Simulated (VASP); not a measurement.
# Ta (Im-3m) in VASP: notebook

The runs below take Ta through single point, with PBE.

Everything below comes from runs of VASP 6.6.1. Logs are shortened: lines on timing, memory, paths and dates and some standing lists are left out, and cuts for length are marked.

## (1) The cell of the first run

It takes space group Im-3m (No. 229, cubic). Conventional cell: a = 3.303 Å, b = 3.303 Å, c = 3.303 Å, α = 90.00°, β = 90.00°, γ = 90.00°. Within 3.8 Å of Ta (site symmetry m-3m) lie 14 Ta at 2.86 to 3.30 Å.

## (2) Single point, PBE

INCAR

```
SYSTEM = Ta
PREC = Accurate
ENCUT = 500
EDIFF = 1E-6
ISMEAR = 0
SIGMA = 0.1
LREAL = .FALSE.
LASPH = .TRUE.
NELM = 120
ALGO = Normal
ISIF = 2
LWAVE = .FALSE.
LCHARG = .FALSE.
GGA = PE
NBANDS = 12
GGA_COMPAT = .FALSE.
```

KPOINTS

```
Automatic mesh
0
G
  24 24 24
  0 0 0
```

POSCAR

```
Ta
1.0
   -1.6512800000      1.6512800000      1.6512800000
    1.6512800000     -1.6512800000      1.6512800000
    1.6512800000      1.6512800000     -1.6512800000
Ta
1
Direct
    0.0000000000      0.0000000000      0.0000000000
```

Potentials or basis: VASP PAW PBE potentials, release 64 (Ta_pv).

Launch:

```bash
$ cat potpaw_PBE.64/Ta_pv/POTCAR > POTCAR
$ mpirun -np 1 vasp_std > vasp.out
```

OUTCAR:

```text
SYSTEM = Ta
   PREC = Accurate
   ENCUT = 500
   EDIFF = 1E-6
   ISMEAR = 0
   LREAL = .FALSE.
   LASPH = .TRUE.
   NELM = 120
   ISIF = 2
   GGA = PE

 ion  position               nearest neighbor table
   1  0.000  0.000  0.000-

  LATTYP: Found a body centered cubic cell.
 ALAT       =     3.3025600000

  Lattice vectors:

 A1 = (  -1.6512800000,   1.6512800000,   1.6512800000)
 A2 = (   1.6512800000,  -1.6512800000,   1.6512800000)
 A3 = (   1.6512800000,   1.6512800000,  -1.6512800000)

Analysis of symmetry for initial positions (statically):
=====================================================================
 Subroutine PRICEL returns:
 Original cell was already a primitive cell.

 Routine SETGRP: Setting up the symmetry group for a
 body centered cubic supercell.

 Subroutine GETGRP returns: Found 48 space group operations
 (whereof 48 operations were pure point group operations)
 out of a pool of 48 trial point group operations.

The static configuration has the point symmetry O_h .

Analysis of symmetry for dynamics (positions and initial velocities):
=====================================================================
 Subroutine PRICEL returns:
 Original cell was already a primitive cell.

 Routine SETGRP: Setting up the symmetry group for a
 body centered cubic supercell.

 Subroutine GETGRP returns: Found 48 space group operations
 (whereof 48 operations were pure point group operations)
 out of a pool of 48 trial point group operations.

The dynamic configuration has the point symmetry O_h .

 Subroutine INISYM returns: Found 48 space group operations
 (whereof 48 operations are pure point group operations),
 and found     1 'primitive' translations

----------------------------------------------------------------------------------------

                                     Primitive cell

  volume of cell :      18.0104

  direct lattice vectors                    reciprocal lattice vectors
    -1.651280000  1.651280000  1.651280000     0.000000000  0.302795407  0.302795407
     1.651280000 -1.651280000  1.651280000     0.302795407  0.000000000  0.302795407
     1.651280000  1.651280000 -1.651280000     0.302795407  0.302795407  0.000000000

  length of vectors
     2.860100858  2.860100858  2.860100858     0.428217371  0.428217371  0.428217371

  position of ions in fractional coordinates (direct lattice)
     0.000000000  0.000000000  0.000000000

  ion indices of the primitive-cell ions
   primitive index   ion index
                 1           1

----------------------------------------------------------------------------------------

 KPOINTS: Automatic mesh

Automatic generation of k-mesh.
 Grid dimensions read from file:
 generate k-points for:   24   24   24

 Generating k-lattice:

  Cartesian coordinates                     Fractional coordinates (reciprocal lattice)
     0.000000000  0.012616475  0.012616475     0.041666667  0.000000000  0.000000000
     0.012616475  0.000000000  0.012616475     0.000000000  0.041666667  0.000000000
     0.012616475  0.012616475  0.000000000     0.000000000  0.000000000  0.041666667

  Length of vectors
     0.017842390  0.017842390  0.017842390

  Shift w.r.t. Gamma in fractional coordinates (k-lattice)
     0.000000000  0.000000000  0.000000000

 Subroutine IBZKPT returns following result:
 ===========================================

 Found    413 irreducible k-points:

 Following reciprocal coordinates:
            Coordinates               Weight
  0.000000  0.000000  0.000000      1.000000
  0.041667  0.000000  0.000000     12.000000
  0.083333  0.000000  0.000000     12.000000
  0.125000  0.000000  0.000000     12.000000
  0.166667  0.000000  0.000000     12.000000
  0.208333  0.000000  0.000000     12.000000
[... 16 lines left out ...]
  0.416667  0.041667  0.000000     48.000000
  0.458333  0.041667  0.000000     48.000000
 [... further k-points ...]
   k-points           NKPTS =    413   k-points in BZ     NKDIM =    413   number of bands    NBANDS=     12
   number of dos      NEDOS =    301   number of ions     NIONS =      1
   total plane-waves  NPLWV =  13824
   dimension x,y,z NGX =    24 NGY =   24 NGZ =   24
   dimension x,y,z NGXF=    48 NGYF=   48 NGZF=   48
   ions per type =               1
   NGX,Y,Z   is equivalent  to a cutoff of  13.95, 13.95, 13.95 a.u.
   NGXF,Y,Z  is equivalent  to a cutoff of  27.90, 27.90, 27.90 a.u.
 SYSTEM =  Ta
   PREC   = accura    normal or accurate (medium, high low for compatibility)
   ISTART =      0    job   : 0-new  1-cont  2-samecut
   ICHARG =      2    charge: 1-file 2-atom 10-const
   ISPIN  =      1    spin polarized calculation?
   LNONCOLLINEAR =      F non collinear calculations
   LSORBIT =      F    spin-orbit coupling
   LASPH  =      T    aspherical Exc in radial PAW
   ENCUT  =  500.0 eV  36.75 Ry    6.06 a.u.   5.21  5.21  5.21*2*pi/ulx,y,z
   NELM   =    120;   NELMIN=  2; NELMDL= -5     # of ELM steps
   EDIFF  = 0.1E-05   stopping-criterion for ELM
   LREAL  =      F    real-space projection
   EDIFFG = 0.1E-04   stopping-criterion for IOM
   NSW    =      0    number of steps for IOM
   IBRION =     -1    ionic relax: 0-MD 1-quasi-New 2-CG
   NFREE  =      0    steps in history (QN), initial steepest desc. (CG)
   ISIF   =      2    stress and relaxation
   ISYM   =      2    0-nonsym 1-usesym 2-fastsym
   POTIM  = 0.5000    time-step for ionic-motion
   TEBEG  =    0.0;   TEEND  =   0.0 temperature during run
   PSTRESS=    0.0 pullay stress
   NELECT =      11.0000    total number of electrons
   NUPDOWN=      -1.0000    fix difference up-down
   EMIN   =  10.00;   EMAX   =-10.00  energy-range for DOS
   EFERMI =   0.00;   METHOD = LEGACY
   ISMEAR =     0;   SIGMA  =   0.10  broadening in eV -4-tet -1-fermi 0-gaus
   EFERMI_NEDOS =   21; number of points for ismear=-14 and -15
   IALGO  =     38    algorithm
   IMIX   =      4    mixing-type and parameters
     AMIX     =   0.40;   BMIX     =  1.00
     AMIX_MAG =   1.60;   BMIX_MAG =  1.00
  volume/ion in A,a.u.               =      18.01       121.54
  Fermi-wavevector in a.u.,A,eV,Ry     =   1.388988  2.624806 26.249534  1.929286
  Thomas-Fermi vector in A             =   2.513061
   LORBIT       =      0    0 simple, 1 ext, 2 COOP (PROOUT), +10 PAW based schemes
   GGA     = PE    functional components
   LHFCALC =     F    Hartree Fock is set to
   AEXX    =    0.0000 exact exchange contribution
   IVDW    =     0    specifies the selected vdW correction
   LEPSILON=     F    determine dielectric tensor
   LRPA    =     F    only Hartree local field effects (RPA)
 non-spin polarized calculation
 Gauss-broadening in eV      SIGMA  =   0.10
  energy-cutoff  :      500.00
  volume of cell :       18.01
 maximum number of plane-waves:       472
 NGX is ok and might be reduce to    24

 number of electron      11.0000002 magnetization

 Free energy of the ion-electron system (eV)
  ---------------------------------------------------
  ext. energy  EPLUGINS =         0.00000000
  ---------------------------------------------------
  free energy    TOTEN  =       -11.81283045 eV

  energy without entropy =      -11.80636552  energy(sigma->0) =      -11.80959798

 E-fermi :   5.4777     XC(G=0): -12.6184

 val. band max:        5.4606717976   @ k =  -0.4167   0.5000   0.0833
 cond. band min:       5.4838916299   @ k =  -0.2083   0.2917   0.0833
 fundamental gap:      0.0232198323
 Fermi energy:         5.4777025966

 k-point     1 :       0.0000    0.0000    0.0000
  band No.  band energies     occupation
      1     -27.5842      2.00000
      2     -27.5842      2.00000
      3     -27.5842      2.00000
      4      -2.4299      2.00000
      5       6.2219      0.00000
      6       6.2219      0.00000
      7       6.2219      0.00000
      8       9.4953      0.00000
      9       9.4953      0.00000
     10      20.1849      0.00000
     11      20.4979      0.00000
     12      20.4979      0.00000

 k-point     2 :       0.0417    0.0000    0.0000
  band No.  band energies     occupation
      1     -27.6060      2.00000
      2     -27.5909      2.00000
      3     -27.5843      2.00000
      4      -2.3517      2.00000
      5       6.1704      0.00000
      6       6.2083      0.00000
      7       6.2981      0.00000
      8       9.4080      0.00000
      9       9.4951      0.00000
     10      20.1850      0.00000
     11      20.5699      0.00000
     12      20.6350      0.00000

 k-point     3 :       0.0833    0.0000    0.0000
  band No.  band energies     occupation
      1     -27.6696      2.00000
      2     -27.6104      2.00000
      3     -27.5846      2.00000
      4      -2.1216      2.00000
      5       6.0234      0.00000
      6       6.1569      0.00000
      7       6.5254      0.00000
      8       9.1931      0.00000
      9       9.4971      0.00000
     10      20.1849      0.00000
     11      20.7678      0.00000
     12      21.0384      0.00000
[... 286 lines left out ...]
 k-point    23 :       0.4167    0.0417    0.0000
  band No.  band energies     occupation
      1     -28.7110      2.00000
      2     -27.9552      2.00000
      3     -27.5997      2.00000
      4       1.1588      2.00000
      5       4.0249      2.00000
      6       6.5559      0.00000
      7       9.4039      0.00000
      8      10.3648      0.00000
      9      12.8264      0.00000
     10      17.5480      0.00000
     11      17.8780      0.00000
     12      20.1943      0.00000

 k-point    24 :       0.4583    0.0417    0.0000
  band No.  band energies     occupation
      1     -28.7467      2.00000
      2     -27.9680      2.00000
      3     -27.6000      2.00000
      4       1.1676      2.00000
      5       3.9653      2.00000
      6       6.9123      0.00000
      7       9.3549      0.00000
      8      10.4512      0.00000
      9      13.2894      0.00000
     10      17.1680      0.00000
     11      17.5969      0.00000
     12      20.1936      0.00000

 [... further k-points ...]

------------------------ aborting loop because EDIFF is reached ----------------------------------------

  FORCE on cell =-STRESS in cart. coord.  units (eV):
  Direction    XX          YY          ZZ          XY          YZ          ZX
  --------------------------------------------------------------------------------------
  -------------------------------------------------------------------------------------
  Total        0.3447664      0.3447664      0.3447664      0.0000000      0.0000000      0.0000000
  in kB       30.6699684     30.6699684     30.6699684      0.0000000      0.0000000      0.0000000
  external PRESSURE =      30.6699684 kB  Pullay stress =       0.0000000 kB

 VOLUME and BASIS-vectors are now :
 -----------------------------------------------------------------------------
  energy-cutoff  :      500.00
  volume of cell :       18.01
      direct lattice vectors                 reciprocal lattice vectors
    -1.651280000  1.651280000  1.651280000     0.000000000  0.302795407  0.302795407
     1.651280000 -1.651280000  1.651280000     0.302795407  0.000000000  0.302795407
     1.651280000  1.651280000 -1.651280000     0.302795407  0.302795407  0.000000000

 POSITION                                       TOTAL-FORCE (eV/Angst)
 -----------------------------------------------------------------------------------
      0.00000      0.00000      0.00000         0.000000     -0.000000      0.000000
 -----------------------------------------------------------------------------------
    total drift:                                0.000000      0.000000      0.000000

  FREE ENERGIE OF THE ION-ELECTRON SYSTEM (eV)
  ---------------------------------------------------
  free  energy   TOTEN  =       -11.8128304520 eV

  energy  without entropy=      -11.8063655162  energy(sigma->0) =      -11.80959798
```

It took 32 s on 1 thread of Intel Xeon 8481C, shared host; peak memory 0.21 GiB.

What came out:

| Quantity | Value |
| --- | --- |
| Free energy | -11.8128 eV |
| Pressure | 3.1 GPa |
| Band gap on the k mesh | zero (an odd number of electrons rules out a gap without spin polarisation) |

Caveat: the cell stands under pressure; spin-orbit coupling is left out, which moves the levels of the heavy elements.

(Part 1 of 2 ends here.)

The gap in the log of VASP goes by the Fermi energy; the results here count the filled bands.